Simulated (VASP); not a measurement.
In2NF, 8 atoms in the cell. The typed cell holds 8 atoms: a = 4.737 Å, b = 4.743 Å, c = 6.663 Å, α = 69.04°, β = 67.74°, γ = 89.82°. 

- Program: VASP 6.6.1
- Task: single point
- Functional: PBEsol
- Potentials or basis: VASP PAW PBE potentials, release 64 (N, In_d, F)
- Cutoff: 520 eV
- k mesh: 4 × 3 × 3
- Occupations: fermi-dirac, width 0.1 eV
- Spin: no spin polarisation
- Dipole correction: no
- Further INCAR settings: ALGO = Normal; EDIFF = 1e-07; NBANDS = 48

Potentials or basis: VASP PAW PBE potentials, release 64 (N, In_d, F).

Command:

```sh
$ cat potpaw_PBE.64/N/POTCAR potpaw_PBE.64/In_d/POTCAR potpaw_PBE.64/F/POTCAR > POTCAR
$ mpirun -np 1 vasp_std > vasp.out
```

Hardware: 1 thread of Intel(R) Xeon(R) Platinum 8488C (Sapphire Rapids) (shared host).

How long does it take, and how much memory?

It took 120 s on 1 thread of Intel(R) Xeon(R) Platinum 8488C (Sapphire Rapids), on a shared host, peak memory 0.3 GiB. Counts: scf iterations 17, k points 19.
